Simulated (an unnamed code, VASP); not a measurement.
# Two plane-wave programs on La2S

```
La S
1.0
    -2.47315    2.47315    3.48679
     2.47315   -2.47315    3.48679
     2.47315    2.47315   -3.48679
La S
2 1
Direct
  0.75000 0.25000 0.50000
  0.25000 0.75000 0.50000
  0.50000 0.50000 0.00000
```

Change from the starting cell: species swapped into the Al2Cu type (I4/mmm, No. 139).

Alike in both runs: functional PBE; k mesh 14 × 14 × 14; occupations gaussian, width 0.1 eV; no spin polarisation.

The unnamed code relaxed the structure, and its values are those at the end. VASP's run is a single point on that final structure, the one shown.

|  | VASP | unnamed code |
| --- | --- | --- |
| version | VASP 6.6.1 | unnamed code |
| potentials or method | VASP PAW PBE potentials, release 64 (La, S) | scalar-relativistic, plane waves, PAW |
| plane-wave cutoff (eV) | 520 | 420 |
| valence electrons in the cell | 28 | 28 |

The unnamed code gave:

* gap on the k mesh at the Fermi level (eV): none
* pressure (GPa): 0.0

Task: What did VASP give for the same quantities?

Result: gap on the k mesh at the Fermi level (eV): none; pressure (GPa): -0.1.

A gap of «none» marks a metal or a gap that the smearing closes. With one functional, cell and mesh, what is left measures potentials, basis and numerics.

Neither program's run includes spin-orbit coupling.

Time and hardware:

|  | unnamed code | VASP |
| --- | --- | --- |
| wall time | 63 s | not given |
| run on | 1 thread | 1 core |
| processor | Arm Neoverse V1 | Intel Xeon 6975P-C (Granite Rapids) |
| launch command | `dft run input.yaml --threads 1 --pin off --max-ram 2560MiB --backend cpu --events-out ev --progress --plain --runs-dir out` | `mpirun -np 1 vasp_std > vasp.out` |

Each run was timed once on a host shared with other jobs, which can slow it. The unnamed code's time covers its whole relaxation, of 2 steps. The unnamed code was a development build.
